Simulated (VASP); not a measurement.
# Sr4AgRu (P6/mmm) in VASP: a series of runs, part 3 of 3

VASP 6.6.1.

### 6 Relaxation of cell and atoms, PBE

Input file INCAR:

```
SYSTEM = Sr4AgRu
PREC = Accurate
ENCUT = 600
EDIFF = 1E-6
ISMEAR = 0
SIGMA = 0.1
LREAL = .False.
LASPH = .True.
NELM = 60
ALGO = Fast
ISIF = 3
LWAVE = .False.
LCHARG = .False.
GGA = PE
IBRION = 2
NSW = 90
EDIFFG = -0.04
```

Input file KPOINTS:

```
regular mesh
0
Gamma
  6 6 4
  0 0 0
```

Input file POSCAR:

```
Sr4AgRu
1.0
    5.5079426470      0.0000000000      0.0000000000
   -2.7539713235      4.7700182549      0.0000000000
    0.0000000000      0.0000000000      6.9588357115
Sr Ag Ru
4 1 1
Direct
    0.3333333333      0.6666666667      0.7633322565
    0.3333333333      0.6666666667      0.2366677435
    0.6666666667      0.3333333333      0.2366677435
    0.6666666667      0.3333333333      0.7633322565
    0.0000000000      0.0000000000      0.5000000000
    0.0000000000      0.0000000000      0.0000000000
```

Potentials or basis: VASP PAW PBE potentials, release 64 (Sr_sv, Ag, Ru_pv).

The run is started by

```sh
$ cat potpaw_PBE.64/Sr_sv/POTCAR potpaw_PBE.64/Ag/POTCAR potpaw_PBE.64/Ru_pv/POTCAR > POTCAR
$ mpirun -np 1 vasp_std > vasp.out
```

OUTCAR:

```text
SYSTEM = Sr4AgRu
   PREC = Accurate
   ENCUT = 600
   EDIFF = 1E-6
   ISMEAR = 0
   LREAL = .False.
   LASPH = .True.
   NELM = 60
   ISIF = 3
   GGA = PE
   IBRION = 2
   NSW = 90
   EDIFFG = -0.04

 ion  position               nearest neighbor table
   1  0.333  0.667  0.763-   4 3.18   4 3.18   4 3.18   2 3.29   6 3.58   6 3.58   6 3.58   2 3.66
                             5 3.67   5 3.67   5 3.67   3 4.58   3 4.58   3 4.58   3 4.85   3 4.85
   2  0.333  0.667  0.237-   3 3.18   3 3.18   3 3.18   1 3.29   6 3.58   6 3.58   6 3.58   1 3.66
                             5 3.67   5 3.67   5 3.67   4 4.58   4 4.58   4 4.58   4 4.85   4 4.85
   3  0.667  0.333  0.237-   2 3.18   2 3.18   2 3.18   4 3.29   6 3.58   6 3.58   6 3.58   4 3.66
                             5 3.67   5 3.67   5 3.67   1 4.58   1 4.58   1 4.58   1 4.85   1 4.85
   4  0.667  0.333  0.763-   1 3.18   1 3.18   1 3.18   3 3.29   6 3.58   6 3.58   6 3.58   3 3.66
                             5 3.67   5 3.67   5 3.67   2 4.58   2 4.58   2 4.58   2 4.85   2 4.85
   5  0.000  0.000  0.500-   6 3.48   6 3.48   3 3.67   4 3.67   1 3.67   2 3.67   3 3.67   4 3.67
[... 204 lines left out ...]
  in kB       -2.6686976     -2.6686976     -1.1616459      0.0000000      0.0000000      0.0000000
  external PRESSURE =      -2.1663471 kB  Pullay stress =       0.0000000 kB
[... 67 lines left out ...]
--------------------------------------- Ionic step        3  -------------------------------------------

 number of electron      65.0000001 magnetization

 Free energy of the ion-electron system (eV)
  ---------------------------------------------------
  ext. energy  EPLUGINS =         0.00000000
  ---------------------------------------------------
  free energy    TOTEN  =       -15.11309467 eV

  energy without entropy =      -15.07068174  energy(sigma->0) =      -15.09188821

 E-fermi :   3.9012     XC(G=0):  -9.4326

 val. band max:        3.8905417808   @ k =   0.3333   0.3333   0.0000
 cond. band min:       3.9118380679   @ k =   0.3333   0.1667   0.5000
 fundamental gap:      0.0212962871
 Fermi energy:         3.9011808358

 k-point     1 :       0.0000    0.0000    0.0000
  band No.  band energies     occupation
      1     -37.5460      2.00000
      2     -37.5027      2.00000
      3     -37.5027      2.00000
      4     -32.2809      2.00000
      5     -32.2065      2.00000
      6     -32.0282      2.00000
[... 904 lines left out ...]
  FREE ENERGIE OF THE ION-ELECTRON SYSTEM (eV)
  ---------------------------------------------------
  free  energy   TOTEN  =       -15.1130946727 eV

  energy  without entropy=      -15.0706817417  energy(sigma->0) =      -15.09188821

 reached required accuracy - stopping structural energy minimisation
```

Run time: 6.6 min. Hardware: 1 thread of Intel Xeon 6975P-C (Granite Rapids), shared host; peak memory 0.48 GiB.

Results:

- Free energy: -15.1131 eV
- Relaxed volume: 30.11 Å³/atom
- Relaxed cell: a = 5.481 Å, b = 5.481 Å, c = 6.944 Å, α = 90.00°, β = 90.00°, γ = 120.00°
- Space group after relaxing (to 0.1 Å): P6/mmm (No. 191)
- Energy gained by relaxing: 0.4 meV/atom
- Ionic steps: 3
- Pressure after relaxing: 0.1 GPa
- Largest force after relaxing: 0.021 eV/Å
- Band gap on the k mesh: zero (an odd number of electrons rules out a gap without spin polarisation)

Forces in eV/Å, atoms in the order of the input:
```
Sr   0.000  0.000 -0.021
Sr   0.000  0.000  0.021
Sr   0.000  0.000  0.021
Sr   0.000  0.000 -0.021
Ag   0.000  0.000  0.000
Ru   0.000  0.000  0.000
```

Step by step:
```
step  energy change (eV)  largest force (eV/Å)  pressure (GPa)  volume (Å³)
   1              0.0000                0.0645           -0.22       182.83
   2             -0.0017                0.0436           -0.08       181.74
   3             -0.0021                0.0214            0.06       180.65
```

Final structure:
```xyz
6
Lattice="5.4808 0.0000 0.0000 -2.7404 4.7465 0.0000 0.0000 0.0000 6.9439" Properties=species:S:1:pos:R:3 pbc="T T T"
Sr    0.0000    3.1644    5.2943
Sr    0.0000    3.1644    1.6496
Sr    2.7404    1.5822    1.6496
Sr    2.7404    1.5822    5.2943
Ag   -2.7404    4.7465    3.4720
Ru   -2.7404    4.7465    0.0000
```

### 7 Overview

| task | cell | k mesh | cutoff (eV) | gap on the mesh (eV) | pressure (GPa) | relaxed volume (Å³/atom) | largest force (eV/Å) |
| --- | --- | --- | --- | --- | --- | --- | --- |
| single point | a = 5.508, b = 5.508, c = 6.959 Å, angles 90.0, 90.0, 120.0°, 6 atoms, atomic positions A | 6 × 6 × 2 | 520 | none | 0.1 | - | 0.04 |
| single point | a = 4.940, b = 4.940, c = 8.899 Å, angles 90.0, 90.0, 120.0°, 6 atoms, atomic positions B | 6 × 6 × 2 | 520 | none | 3.5 | - | 0.45 |
| single point | a = 5.484, b = 5.484, c = 6.935 Å, angles 90.0, 90.0, 120.0°, 6 atoms, atomic positions C | 6 × 6 × 4 | 520 | none | 0.1 | - | 0.01 |
| relaxation of cell and atoms | relaxed from a = 4.940, b = 4.940, c = 8.899 Å, angles 90.0, 90.0, 120.0°, 6 atoms, atomic positions B | 6 × 6 × 2 | 600 | none | 0.0 | 30.68 | 0.01 |
| relaxation of cell and atoms | relaxed from a = 5.508, b = 5.508, c = 6.959 Å, angles 90.0, 90.0, 120.0°, 6 atoms, atomic positions A | 6 × 6 × 4 | 600 | none | 0.1 | 30.11 | 0.02 |

Alike in all rows: level PBE; potentials or basis VASP PAW PBE potentials, release 64 (Sr_sv, Ag, Ru_pv); no spin polarisation; smearing gaussian 0.1 eV.

Caveats: some runs use coarse meshes; the stress differs along the axes, from -4 to 7 GPa (at least some runs); a cell axis changed by over 15 % at a fixed basis, so the end point is rough (at least some runs).

Absolute energies hang on the potentials; compare differences alone.

The gap in the log of VASP goes by the Fermi energy; the results here count the filled bands.